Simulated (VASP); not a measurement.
Wanted: the native input for a VASP 6.6.1 run.

- Task: single point
- Functional: PBE
- Potentials or basis: VASP PAW PBE potentials, release 64 (Cd, O)
- Cutoff: 600 eV
- k mesh: 6 × 6 × 1
- Occupations: gaussian, width 0.2 eV
- Spin: no spin polarisation
- Dipole correction: no
- Further INCAR settings: ALGO = Normal; EDIFF = 1e-06; NBANDS = 52

The structure of Cd3O lies in POSCAR:

```
Cd3O
1.0
    3.3640282644      0.0000000000      0.0000000000
   -1.6820141322      2.9133339360      0.0000000000
    0.0000000000      0.0000000000     15.0710046063
Cd O
6 2
Direct
    0.0000000000      0.0000000000      0.0000000000
    0.3333333333      0.6666666667      0.1865180994
    0.6666666667      0.3333333333      0.8134819006
    0.0000000000      0.0000000000      0.5000000000
    0.6666666667      0.3333333333      0.3453967312
    0.3333333333      0.6666666667      0.6546032688
    0.6666666667      0.3333333333      0.0920732207
    0.3333333333      0.6666666667      0.9079267793
```

The input as run:

INCAR

```
SYSTEM = Cd3O
ALGO = Normal ; EDIFF = 1E-6
ENCUT = 600 ; GGA = PE
GGA_COMPAT = .FALSE. ; ISIF = 2
ISMEAR = 0 ; LASPH = .TRUE.
LCHARG = .FALSE. ; LREAL = .FALSE.
LWAVE = .FALSE. ; NBANDS = 52
NELM = 120 ; PREC = Accurate
SIGMA = 0.2
```

KPOINTS

```
k-points
0
G
  6 6 1
  0 0 0
```

Potentials or basis: VASP PAW PBE potentials, release 64 (Cd, O).

Command:

```console
$ cat potpaw_PBE.64/Cd/POTCAR potpaw_PBE.64/O/POTCAR > POTCAR
$ mpirun -np 1 vasp_std > vasp.out
```

Results of the run:

| Quantity | Value |
| --- | --- |
| Pressure | 0.3 GPa |
| Largest force | 0.065 eV/Å |
| Band gap on the k mesh | zero (bands 42 and 43 overlap by 1.03 eV) |

Caveat: the k points lie up to 0.42 Å⁻¹ apart, too coarse for converged energies and pressures of a metal.

Run time: 80 s on 1 thread of Intel Xeon 8481C, with other jobs on the host, peak memory 0.31 GiB.
